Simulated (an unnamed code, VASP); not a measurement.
# Hg in VASP and in the unnamed code

The input INCAR:

```
SYSTEM = Hg
PREC     = Accurate       ! precision mode
ENCUT    = 550            ! plane-wave cutoff, eV
EDIFF    = 1E-6           ! SCF threshold, eV
ISMEAR   = 0              ! smearing method
SIGMA    = 0.15           ! smearing width, eV
LREAL    = .False.        ! projectors in reciprocal space
LASPH    = .True.         ! aspherical terms in the spheres
NELM     = 120            ! most SCF steps
ALGO     = Normal         ! electronic algorithm
ISIF     = 2              ! what is computed and relaxed
LWAVE    = .False.        ! write WAVECAR
LCHARG   = .False.        ! write CHGCAR
NBANDS   = 16             ! bands
GGA_COMPAT= .False.
```

KPOINTS

```
Automatic mesh
0
Gamma
  18 18 18
  0 0 0
```

The input POSCAR:

```
Hg
1.0
    1.7300004553      0.9988162286      2.2340000000
   -1.7300004553      0.9988162286      2.2340000000
    0.0000000000     -1.9976324571      2.2340000000
Hg
1
Direct
    0.0000000000      0.0000000000      0.0000000000
```

Input for the unnamed code:

```yaml
crystal:
  lattice:
    - [1.7300004553, 0.9988162286, 2.234]
    - [-1.7300004553, 0.9988162286, 2.234]
    - [0.0, -1.9976324571, 2.234]
  atoms:
    - { symbol: Hg, position: [0.0, 0.0, 0.0] }
basis:
  ecutwfc: 420
kpoints:
  mp_grid: { grid: [18, 18, 18] }
hamiltonian:
  xc: lda
scf:
  occupations: { method: gaussian, width: 0.15 }
output:
  forces: true
  stress: true
  eigenvalues: true
```

Alike in both runs: task single point; functional LDA; k mesh 18 × 18 × 18; occupations gaussian, width 0.15 eV; no spin polarisation.

|  | VASP | unnamed code |
| --- | --- | --- |
| version | VASP 6.6.1 | unnamed code |
| potentials or method | VASP PAW LDA potentials, release 64 (Hg_sv_GW) | scalar-relativistic, plane waves, PAW |
| plane-wave cutoff (eV) | 550 | 420 |
| valence electrons in the cell | 20 | 20 |

```tsv
	VASP	unnamed code	unnamed code less VASP
gap on the k mesh at the Fermi level (eV)	none	none	-
pressure (GPa)	-1.7	-1.7	+0.09
traceless stress, the component that is largest in VASP (GPa)	-0.85	-0.98	-0.128
```

LDA's correlation is that of Perdew and Zunger in VASP and of Perdew and Wang (1992) in the unnamed code. A gap of «none» marks a metal or a gap that the smearing closes.

Neither program's run includes spin-orbit coupling.
